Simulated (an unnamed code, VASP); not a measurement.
Two plane-wave programs on Ru

```
Ru
1.0
     2.68952    0.00000    0.00000
    -1.34476    2.32920    0.00000
     0.00000    0.00000    4.25192
Ru
2
Cartesian
  0.0354 1.5882 1.0630
  1.3094 0.7410 3.1889
```

Change from the starting cell: mode 4 (200.8 1/cm) frozen in, largest displacement +0.050 Å.

Alike in both runs: task single point; functional PBEsol; k mesh 24 × 24 × 14; occupations gaussian, width 0.15 eV; no spin polarisation.

|  | VASP | unnamed code |
| --- | --- | --- |
| version | VASP 6.6.1 | unnamed code |
| potentials or method | VASP PAW PBE potentials, release 64 (Ru_pv) | scalar-relativistic, plane waves, PAW |
| plane-wave cutoff (eV) | 520 | 420 |
| valence electrons in the cell | 28 | 32 |

The unnamed code gave:

```
gap on the k mesh at the Fermi level (eV)                     : none
pressure (GPa)                                                : 0.6
traceless stress, the component that is largest in VASP (GPa) : -1.32
rms of the force components (eV/Å)                            : 0.440
```

Which values does VASP return?

gap on the k mesh at the Fermi level (eV): none; pressure (GPa): 0.5; traceless stress, the component that is largest in VASP (GPa): -1.34; rms of the force components (eV/Å): 0.440.

VASP's potentials were made for PBE, not for PBEsol. Atom by atom the forces differ by 0.000 eV/Å (rms over components). A gap of «none» marks a metal or a gap that the smearing closes. VASP's potentials hold 28 valence electrons a cell and the unnamed code's 32, so a difference there can come from the potentials and not from the codes.

Time and hardware:

- unnamed code: 81 s of wall time on 2 threads of an AMD EPYC (Zen 3), started by `dft run input.yaml --threads 2 --pin off --max-ram 5120MiB --backend cpu --events-out ev --progress --plain --runs-dir out`.

Each run was timed once on a host shared with other jobs, which can slow it. A time includes anything else that the run computed. The unnamed code was a development build. These times show the scale of the cost.
